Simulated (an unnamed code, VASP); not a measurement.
# BaTe in VASP and in the unnamed code

The input INCAR:

```
SYSTEM = BaTe
PREC = Accurate
ENCUT = 520
EDIFF = 1E-6
ISMEAR = 0
SIGMA = 0.05
LREAL = .FALSE.
LASPH = .TRUE.
NELM = 100
ALGO = Normal
ISIF = 2
LWAVE = .FALSE.
LCHARG = .FALSE.
GGA = PE
NBANDS = 15
```

KPOINTS

```
regular mesh
0
G
  8 8 8
  0 0 0
```

File POSCAR:

```
BaTe
1.0
    4.5108286749      1.1277071687      1.1277071687
    1.1277071687      4.5108286749      1.1277071687
    1.1277071687      1.1277071687      4.5108286749
Ba Te
1 1
Direct
    0.0000000000      0.0000000000      0.0000000000
    0.5000000000      0.5000000000      0.5000000000
```

Input for the unnamed code:

```yaml
crystal:
  lattice:
    - [4.5108286749, 1.1277071687, 1.1277071687]
    - [1.1277071687, 4.5108286749, 1.1277071687]
    - [1.1277071687, 1.1277071687, 4.5108286749]
  atoms:
    - { symbol: Ba, position: [0.0, 0.0, 0.0] }
    - { symbol: Te, position: [0.5, 0.5, 0.5] }
basis:
  ecutwfc: 420
kpoints:
  mp_grid: { grid: [8, 8, 8] }
hamiltonian:
  xc: pbe
scf:
  occupations: { method: gaussian, width: 0.05 }
output:
  forces: true
  stress: true
  eigenvalues: true
```

Alike in both runs: task single point; functional PBE; k mesh 8 × 8 × 8; occupations gaussian, width 0.05 eV; no spin polarisation.

|  | VASP | unnamed code |
| --- | --- | --- |
| version | VASP 6.6.1 | unnamed code |
| potentials or method | VASP PAW PBE potentials, release 64 (Ba_sv, Te) | scalar-relativistic, plane waves, PAW |
| plane-wave cutoff (eV) | 520 | 420 |
| valence electrons in the cell | 16 | 26 |

```tsv
	VASP	unnamed code	unnamed code less VASP
gap on the k mesh at the Fermi level (eV)	1.26	1.37	+0.106
least direct gap on the mesh (eV)	1.64	1.70	+0.065
pressure (GPa)	5.4	4.9	-0.47
```

VASP's potentials hold 16 valence electrons a cell and the unnamed code's 26, so a difference there can come from the potentials and not from the codes.

Neither program's run includes spin-orbit coupling.
